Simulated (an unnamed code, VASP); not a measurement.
# Two plane-wave programs on ZnHgO2

Contents of INCAR:

```
PREC = Accurate
ENCUT = 600
EDIFF = 1E-6
ISMEAR = -1
SIGMA = 0.02
LREAL = False
LASPH = True
NELM = 120
ALGO = Normal
ISIF = 2
LWAVE = False
LCHARG = False
GGA = PE
NBANDS = 30
GGA_COMPAT = False
```

File KPOINTS:

```
regular mesh
0
Gamma
  2 2 2
```

The input POSCAR:

```
ZnHgO2
1.0
    3.3263897665      0.0000000000      0.0000000000
    0.0000000000      3.3263897665      0.0000000000
    0.0000000000      0.0000000000      5.1930705942
Zn O Hg
1 2 1
Direct
    0.0000000000      0.0000000000      0.0000000000
    0.0000000000      0.5000000000      0.2034319220
    0.5000000000      0.0000000000      0.7965680780
    0.5000000000      0.5000000000      0.5000000000
```

Input for the unnamed code:

```yaml
crystal:
  lattice:
    - [3.3263897665, 0.0, 0.0]
    - [0.0, 3.3263897665, 0.0]
    - [0.0, 0.0, 5.1930705942]
  atoms:
    - { symbol: Zn, position: [0.0, 0.0, 0.0] }
    - { symbol: O, position: [0.0, 0.5, 0.203431922] }
    - { symbol: Hg, position: [0.5, 0.5, 0.5] }
    - { symbol: O, position: [0.5, 0.0, 0.796568078] }
kpoints:
  mp_grid: { grid: [2, 2, 2] }
hamiltonian:
  xc: pbe
scf:
  occupations: { method: fermi_dirac, width: 0.02 }
  n_extra_bands: 5
output:
  forces: true
  stress: true
  eigenvalues: true
```

Alike in both runs: task single point; functional PBE; k mesh 2 × 2 × 2; occupations fermi-dirac, width 0.02 eV; no spin polarisation.

|  | VASP | unnamed code |
| --- | --- | --- |
| version | VASP 6.6.1 | unnamed code |
| potentials or method | VASP PAW PBE potentials, release 64 (Zn, O, Hg_sv_GW) | plane waves |
| plane-wave cutoff (eV) | 600 | 420 |
| valence electrons in the cell | 44 | 44 |

```csv
,VASP,unnamed code,unnamed code less VASP
rms of the force components (eV/Å),0.067,0.045,-0.0219
```

The k mesh is coarse, so the values compare programs but aren't converged. Neither program's run includes spin-orbit coupling.

Run times:

- unnamed code: 0.88 s of wall time on 4 threads of an Arm Neoverse N1, started by `dft run input.yaml --threads 4 --pin off --max-ram 3686MiB --backend cpu --events-out ev --progress --plain --runs-dir out`.

Each run was timed once on a host shared with other jobs, which can slow it. A run may also have computed things that aren't shown. The unnamed code was a development build.
